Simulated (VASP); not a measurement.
# Zn2BF (P6/mmm) in VASP: further runs

Runs on Zn2BF. Level: PBE. Tasks: single point.

Everything below comes from runs of VASP 6.6.1. Logs are shortened: lines on timing, memory, paths and dates and some standing lists are left out, and cuts for length are marked.

**1. The cell of the first run**

Symmetry: P6/mmm, No. 191, hexagonal system. The conventional cell has a = 2.918 Å, b = 2.918 Å, c = 8.029 Å, α = 90.00°, β = 90.00°, γ = 120.00°. Within 2.6 Å of Zn (site symmetry 6mm) lie 1 F at 1.95 Å and 1 B at 2.06 Å. Within 2.7 Å of B (site symmetry 6/mmm) lie 2 Zn at 2.06 Å. F (site symmetry 6/mmm) has 2 Zn at 1.95 Å within 2.6 Å.

The cell was generated, and may not be a known phase.

**2. Single point, PBE**

The input, INCAR:

```
  PREC = Accurate
  ENCUT = 600
  EDIFF = 1E-6
  ISMEAR = 0
  SIGMA = 0.15
  LREAL = False
  LASPH = True
  NELM = 120
  ALGO = Normal
  ISIF = 2
  LWAVE = False
  LCHARG = False
  GGA = PE
  NBANDS = 25
  GGA_COMPAT = False
```

The input, KPOINTS:

```
Automatic mesh
0
Gamma
  5 5 2
```

The input, POSCAR:

```
Zn2BF
1.0
    2.9180670937     -0.0000000027      0.0000000000
   -1.4590335445      2.5271202344      0.0000000000
    0.0000000000      0.0000000000      8.0287359699
Zn B F
2 1 1
Direct
    0.0000000000      0.0000000000      0.7567774291
    0.0000000000      0.0000000000      0.2432225709
    0.0000000000      0.0000000000      0.5000000000
    0.0000000000      0.0000000000      0.0000000000
```

Potentials or basis: VASP PAW PBE potentials, release 64 (Zn, B, F).

On the command line:

```
cat potpaw_PBE.64/Zn/POTCAR potpaw_PBE.64/B/POTCAR potpaw_PBE.64/F/POTCAR > POTCAR
mpirun -np 1 vasp_std > vasp.out
```

OUTCAR:

```text
PREC = Accurate
   ENCUT = 600
   EDIFF = 1E-6
   ISMEAR = 0
   LREAL = False
   LASPH = True
   NELM = 120
   ISIF = 2
   GGA = PE

 ion  position               nearest neighbor table
   1  0.000  0.000  0.757-   4 1.95   3 2.06
   2  0.000  0.000  0.243-   4 1.95   3 2.06
   3  0.000  0.000  0.500-   1 2.06   2 2.06
   4  0.000  0.000  0.000-   1 1.95   2 1.95

  LATTYP: Found a hexagonal cell.
 ALAT       =     2.9180670937
 C/A-ratio  =     2.7513884061

  Lattice vectors:

 A1 = (   2.9180670937,  -0.0000000027,   0.0000000000)
 A2 = (  -1.4590335445,   2.5271202344,   0.0000000000)
 A3 = (   0.0000000000,   0.0000000000,   8.0287359699)

Analysis of symmetry for initial positions (statically):
=====================================================================
 Subroutine PRICEL returns:
 Original cell was already a primitive cell.

 Routine SETGRP: Setting up the symmetry group for a
 hexagonal supercell.

 Subroutine GETGRP returns: Found 24 space group operations
 (whereof 24 operations were pure point group operations)
 out of a pool of 24 trial point group operations.

The static configuration has the point symmetry D_6h.

Analysis of symmetry for dynamics (positions and initial velocities):
=====================================================================
 Subroutine PRICEL returns:
 Original cell was already a primitive cell.

 Routine SETGRP: Setting up the symmetry group for a
 hexagonal supercell.

 Subroutine GETGRP returns: Found 24 space group operations
 (whereof 24 operations were pure point group operations)
 out of a pool of 24 trial point group operations.

The dynamic configuration has the point symmetry D_6h.

 Subroutine INISYM returns: Found 24 space group operations
 (whereof 24 operations are pure point group operations),
 and found     1 'primitive' translations

----------------------------------------------------------------------------------------

                                     Primitive cell

  volume of cell :      59.2064

  direct lattice vectors                    reciprocal lattice vectors
     2.918067094 -0.000000003  0.000000000     0.342692600  0.197853665  0.000000000
    -1.459033545  2.527120234  0.000000000     0.000000000  0.395707330  0.000000000
     0.000000000  0.000000000  8.028735970     0.000000000  0.000000000  0.124552608

  length of vectors
[... 69 lines left out ...]
   ENCUT  =  600.0 eV  44.10 Ry    6.64 a.u.   5.83  5.83 16.04*2*pi/ulx,y,z
   NELM   =    120;   NELMIN=  2; NELMDL= -5     # of ELM steps
   EDIFF  = 0.1E-05   stopping-criterion for ELM
   LREAL  =      F    real-space projection
   EDIFFG = 0.1E-04   stopping-criterion for IOM
   NSW    =      0    number of steps for IOM
   IBRION =     -1    ionic relax: 0-MD 1-quasi-New 2-CG
   NFREE  =      0    steps in history (QN), initial steepest desc. (CG)
   ISIF   =      2    stress and relaxation
   ISYM   =      2    0-nonsym 1-usesym 2-fastsym
   POTIM  = 0.5000    time-step for ionic-motion
   TEBEG  =    0.0;   TEEND  =   0.0 temperature during run
   PSTRESS=    0.0 pullay stress
   NELECT =      34.0000    total number of electrons
   NUPDOWN=      -1.0000    fix difference up-down
   EMIN   =  10.00;   EMAX   =-10.00  energy-range for DOS
   EFERMI =   0.00;   METHOD = LEGACY
   ISMEAR =     0;   SIGMA  =   0.15  broadening in eV -4-tet -1-fermi 0-gaus
   EFERMI_NEDOS =   21; number of points for ismear=-14 and -15
   IALGO  =     38    algorithm
   IMIX   =      4    mixing-type and parameters
     AMIX     =   0.40;   BMIX     =  1.00
     AMIX_MAG =   1.60;   BMIX_MAG =  1.00
  volume/ion in A,a.u.               =      14.80        99.89
  Fermi-wavevector in a.u.,A,eV,Ry     =   1.360750  2.571445 25.193100  1.851641
  Thomas-Fermi vector in A             =   2.487385
   LORBIT       =      0    0 simple, 1 ext, 2 COOP (PROOUT), +10 PAW based schemes
   GGA     = PE    functional components
   LHFCALC =     F    Hartree Fock is set to
   AEXX    =    0.0000 exact exchange contribution
   IVDW    =     0    specifies the selected vdW correction
   LEPSILON=     F    determine dielectric tensor
   LRPA    =     F    only Hartree local field effects (RPA)
 non-spin polarized calculation
 Gauss-broadening in eV      SIGMA  =   0.15
  energy-cutoff  :      600.00
  volume of cell :       59.21
 maximum number of plane-waves:      1988
 NGX is ok and might be reduce to    24
   NGX = 11   NGY = 11   NGZ = 33

 number of electron      34.0000011 magnetization

 Free energy of the ion-electron system (eV)
  ---------------------------------------------------
  ext. energy  EPLUGINS =         0.00000000
  ---------------------------------------------------
  free energy    TOTEN  =       -10.34979613 eV

  energy without entropy =      -10.33711738  energy(sigma->0) =      -10.34345676

 E-fermi :   2.0949     XC(G=0): -10.1524

 val. band max:        1.9883877733   @ k =   0.2000   0.2000   0.5000
 cond. band min:       2.1201960551   @ k =   0.0000   0.0000   0.5000
 fundamental gap:      0.1318082817
 Fermi energy:         2.0948778193

 k-point     1 :       0.0000    0.0000    0.0000
  band No.  band energies     occupation
      1     -22.0619      2.00000
      2      -7.8680      2.00000
      3      -7.0815      2.00000
      4      -6.0077      2.00000
      5      -5.9552      2.00000
      6      -5.6177      2.00000
[... 269 lines left out ...]
     24       9.2909      0.00000
     25      11.9766      0.00000

------------------------ aborting loop because EDIFF is reached ----------------------------------------

  FORCE on cell =-STRESS in cart. coord.  units (eV):
  Direction    XX          YY          ZZ          XY          YZ          ZX
  --------------------------------------------------------------------------------------
  -------------------------------------------------------------------------------------
  Total       -0.1206065     -0.1206065      0.2912209     -0.0000000     -0.0000000      0.0000000
  in kB       -3.2637203     -3.2637203      7.8807008     -0.0000000     -0.0000000      0.0000000
  external PRESSURE =       0.4510867 kB  Pullay stress =       0.0000000 kB

 VOLUME and BASIS-vectors are now :
 -----------------------------------------------------------------------------
  energy-cutoff  :      600.00
  volume of cell :       59.21
      direct lattice vectors                 reciprocal lattice vectors
     2.918067094 -0.000000003  0.000000000     0.342692600  0.197853665  0.000000000
    -1.459033545  2.527120234  0.000000000     0.000000000  0.395707330  0.000000000
     0.000000000  0.000000000  8.028735970     0.000000000  0.000000000  0.124552608

 POSITION                                       TOTAL-FORCE (eV/Angst)
 -----------------------------------------------------------------------------------
      0.00000      0.00000      6.07597         0.000000     -0.000000     -0.050445
      0.00000      0.00000      1.95277        -0.000000      0.000000      0.050445
      0.00000      0.00000      4.01437        -0.000000     -0.000000      0.000000
      0.00000      0.00000      0.00000        -0.000000     -0.000000      0.000000
 -----------------------------------------------------------------------------------
    total drift:                                0.000000      0.000000      0.000000

  FREE ENERGIE OF THE ION-ELECTRON SYSTEM (eV)
  ---------------------------------------------------
  free  energy   TOTEN  =       -10.3497961329 eV

  energy  without entropy=      -10.3371173793  energy(sigma->0) =      -10.34345676
```

Run time: 12 s. Hardware: 1 thread of AMD EPYC 9R45 (Zen 5), shared host; peak memory 0.15 GiB.

Results:

```
Free energy            : -10.3498 eV
Pressure               : 0.0 GPa
Largest force          : 0.050 eV/Å
Band gap on the k mesh : 0.13 eV (least direct gap 0.67 eV)
```

Forces in eV/Å, atoms in the order of the input:
```
Zn   0.000  0.000 -0.050
Zn   0.000  0.000  0.050
B    0.000  0.000  0.000
F    0.000  0.000  0.000
```

Levels at points of the mesh, in eV from the valence-band top:
```csv
k point,band 15,band 16,band 17,band 18,band 19,band 20
"(0.00, 0.00, 0.00)",-3.84,-3.84,-2.91,2.39,4.99,4.99
"(0.00, 0.00, 0.50)",-3.84,-3.84,-0.59,0.13,4.98,4.98
```

Caveat: the k points lie up to 0.50 Å⁻¹ apart; semilocal functionals underestimate gaps, and a narrow one can read as zero.

**3. Single point, PBE**

This run uses another cell than the first one, of 13.98 Å³/atom.

The input, INCAR:

```
SYSTEM = Zn2BF
PREC = Accurate
ENCUT = 600
EDIFF = 1E-6
ISMEAR = 0
SIGMA = 0.15
LREAL = .False.
LASPH = .True.
NELM = 120
ALGO = Normal
ISIF = 2
LWAVE = .False.
LCHARG = .False.
GGA = PE
NBANDS = 25
GGA_COMPAT = .False.
```

The input, KPOINTS:

```
regular mesh
0
Gamma
  4 4 4
  0 0 0
```

The input, POSCAR:

```
Zn2BF
1.0
    3.9985137245     -0.0000000029      0.0000000000
   -1.9992568598      3.4628144643      0.0000000000
    0.0000000000      0.0000000000      4.0395022044
Zn B F
2 1 1
Direct
    0.3333333333      0.6666666667      0.5000000000
    0.6666666667      0.3333333333      0.5000000000
    0.0000000000      0.0000000000      0.5000000000
    0.0000000000      0.0000000000      0.0000000000
```

Potentials or basis: VASP PAW PBE potentials, release 64 (Zn, B, F).

On the command line:

```
cat potpaw_PBE.64/Zn/POTCAR potpaw_PBE.64/B/POTCAR potpaw_PBE.64/F/POTCAR > POTCAR
mpirun -np 1 vasp_std > vasp.out
```

It took 11 s on 1 thread of AMD EPYC 9R45 (Zen 5), shared host; peak memory 0.14 GiB.

The run converged. Its results:

| Item | Value |
| --- | --- |
| Free energy | -11.0572 eV |
| Pressure | 0.3 GPa |
| Band gap on the k mesh | zero (bands 17 and 18 overlap by 1.54 eV) |

Stress tensor (GPa, compression positive):
```
0.46 0.00 0.00
0.00 0.46 0.00
0.00 0.00 0.09
```

Levels at points of the mesh, in eV from the Fermi level:
```
           k point  band 14  band 15  band 16  band 17  band 18  band 19  band 20  band 21
(0.00, 0.00, 0.00)    -4.68    -4.68     0.83     0.83     1.16     2.00     2.64     2.64
(0.50, 0.00, 0.00)    -6.39    -5.27    -3.49    -1.76     0.82     3.67     4.93     5.73
(0.00, 0.00, 0.50)    -4.54    -4.26    -1.96     0.31     0.31     3.11     3.11     3.12
(0.50, 0.00, 0.50)    -5.18    -4.59    -3.24    -2.68     1.54     2.07     2.11     4.61
```

Caveat: the k points lie up to 0.45 Å⁻¹ apart, too coarse for converged energies and pressures of a metal.

**4. Single point, PBE**

This run uses another cell than the first one, of 18.14 Å³/atom.

The input, INCAR:

```
SYSTEM = Zn2BF
PREC     = Accurate       ! precision mode
ENCUT    = 600            ! plane-wave cutoff, eV
EDIFF    = 1E-6           ! SCF threshold, eV
ISMEAR   = 0              ! smearing method
SIGMA    = 0.15           ! smearing width, eV
LREAL    = .FALSE.        ! projectors in reciprocal space
LASPH    = .TRUE.         ! aspherical terms in the spheres
NELM     = 120            ! most SCF steps
ALGO     = Normal         ! electronic algorithm
ISIF     = 2              ! what is computed and relaxed
LWAVE    = .FALSE.        ! write WAVECAR
LCHARG   = .FALSE.        ! write CHGCAR
GGA      = PE             ! functional
NBANDS   = 25             ! bands
GGA_COMPAT= .FALSE.
```

The input, KPOINTS:

```
regular mesh
0
G
  4 4 4
  0 0 0
```

The input, POSCAR:

```
Zn2BF
1.0
    4.9276311377      0.0000000000      0.0000000000
   -2.4638155688      4.2674537457      0.0000000000
    0.0000000000      0.0000000000      3.4503760104
Zn B F
2 1 1
Direct
    0.3333333333      0.6666666667      0.0000000000
    0.6666666667      0.3333333333      0.0000000000
    0.0000000000      0.0000000000      0.5000000000
    0.0000000000      0.0000000000      0.0000000000
```

On the command line:

```
cat potpaw_PBE.64/Zn/POTCAR potpaw_PBE.64/B/POTCAR potpaw_PBE.64/F/POTCAR > POTCAR
mpirun -np 1 vasp_std > vasp.out
```

Run time: 17 s. Hardware: 1 thread of AMD EPYC 9R45 (Zen 5), shared host; peak memory 0.16 GiB.

The run converged. Its results:

- Free energy: -7.7070 eV
- Pressure: -0.1 GPa
- Band gap on the k mesh: zero (bands 17 and 18 overlap by 1.53 eV)

Levels at points of the mesh, in eV from the Fermi level:
| k point | band 15 | band 16 | band 17 | band 18 | band 19 | band 20 |
| --- | --- | --- | --- | --- | --- | --- |
| (0.00, 0.00, 0.00) | -6.05 | -1.90 | 1.23 | 1.46 | 1.46 | 1.68 |
| (0.50, 0.00, 0.00) | -4.67 | -3.34 | -1.69 | 0.32 | 2.88 | 4.18 |
| (0.00, 0.00, 0.50) | -3.35 | -1.76 | 0.51 | 0.51 | 2.93 | 3.46 |
| (0.50, 0.00, 0.50) | -1.51 | -1.41 | -0.94 | -0.22 | 0.34 | 2.73 |

Caveat: the k points lie up to 0.46 Å⁻¹ apart, too coarse for converged energies and pressures of a metal.

**5. The runs side by side**

```tsv
cell	k mesh	gap on the mesh (eV)	pressure (GPa)
a = 2.918, b = 2.918, c = 8.029 Å, angles 90.0, 90.0, 120.0°, 4 atoms, atomic positions A	5 × 5 × 2	0.13	0.0
a = 3.999, b = 3.999, c = 4.040 Å, angles 90.0, 90.0, 120.0°, 4 atoms, atomic positions B	4 × 4 × 4	none	0.3
a = 4.928, b = 4.928, c = 3.450 Å, angles 90.0, 90.0, 120.0°, 4 atoms, atomic positions C	4 × 4 × 4	none	-0.1
```

Alike in all rows: task single point; level PBE; potentials or basis VASP PAW PBE potentials, release 64 (Zn, B, F); no spin polarisation; cutoff (eV) 600; smearing gaussian 0.15 eV.

Caveats: all runs use coarse meshes; semilocal functionals underestimate gaps, and a narrow one can read as zero (at least some runs).

Absolute energies hang on the potentials; compare differences alone.

The gap in the log of VASP goes by the Fermi energy; the results here count the filled bands.